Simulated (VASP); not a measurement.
Here is a VASP 6.6.1 calculation.

The input INCAR:

```
SYSTEM = K3Pd
ALGO = Normal ; EDIFF = 1E-6
ENCUT = 500 ; GGA = PE
GGA_COMPAT = .FALSE. ; ISIF = 2
ISMEAR = 1 ; LASPH = .TRUE.
LCHARG = .TRUE. ; LELF = .TRUE.
LREAL = .FALSE. ; LVHAR = .TRUE.
LWAVE = .FALSE. ; NBANDS = 26
NELM = 120 ; PREC = Accurate
SIGMA = 0.06802846561497
```

Contents of KPOINTS:

```
k-points
0
G
  4 4 4
  0 0 0
```

Contents of POSCAR:

```
K3Pd
1.0
    5.4450130000      0.0000000000      0.0000000000
    0.0000000000      5.4450130000      0.0000000000
    0.0000000000      0.0000000000      5.4450130000
K Pd
3 1
Direct
    0.5000000000      0.5000000000      0.0000000000
    0.5000000000      0.0000000000      0.5000000000
    0.0000000000      0.5000000000      0.5000000000
    0.0000000000      0.0000000000      0.0000000000
```

Potentials or basis: VASP PAW PBE potentials, release 64 (K_sv, Pd).

Run with:

```console
$ cat potpaw_PBE.64/K_sv/POTCAR potpaw_PBE.64/Pd/POTCAR > POTCAR
$ mpirun -np 1 vasp_std > vasp.out
```

**Question.** Estimate the band gap on the k mesh.

**Answer.** Zero (an odd number of electrons rules out a gap without spin polarisation).

**Question.** Estimate the pressure.

**Answer.** -0.1 GPa.

The PBE single point behind this (4 atoms in its input) needed 44 s on one MPI rank of Intel Xeon 8481C. The host was shared with other jobs, which can slow a run.
